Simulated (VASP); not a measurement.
Here is a VASP 6.6.1 calculation.

INCAR

```
PREC = Accurate ; ENCUT = 500
EDIFF = 1E-6 ; ISMEAR = 0
SIGMA = 0.05 ; LREAL = F
LASPH = T ; NELM = 120
ALGO = Normal ; ISIF = 2
LWAVE = F ; LCHARG = F
GGA = PE ; NBANDS = 19
GGA_COMPAT = F
```

Contents of KPOINTS:

```
regular mesh
0
Gamma
  10 10 10
```

File POSCAR:

```
BiIr
1.0
    0.0000000000      2.9036720383      2.9036720383
    2.9036720383      0.0000000000      2.9036720383
    2.9036720383      2.9036720383      0.0000000000
Ir Bi
1 1
Direct
    0.5000000000      0.5000000000      0.5000000000
    0.0000000000      0.0000000000      0.0000000000
```

Potentials or basis: VASP PAW PBE potentials, release 64 (Ir, Bi_d).

Launch:

```sh
$ cat potpaw_PBE.64/Ir/POTCAR potpaw_PBE.64/Bi_d/POTCAR > POTCAR
$ mpirun -np 1 vasp_std > vasp.out
```

Question: Estimate the pressure.

Answer: -8.6 GPa.

Question: What does it give for the band gap on the k mesh?

Answer: Zero (bands 12 and 13 overlap by 2.36 eV).

Caveat: the cell stands under tension; spin-orbit coupling is left out, which moves the levels of the heavy elements.

Timing: the PBE single point behind this (2 atoms in its input) took 34 s of wall time on one MPI rank of Intel Xeon 8481C. The host was shared with other jobs, which can slow a run.
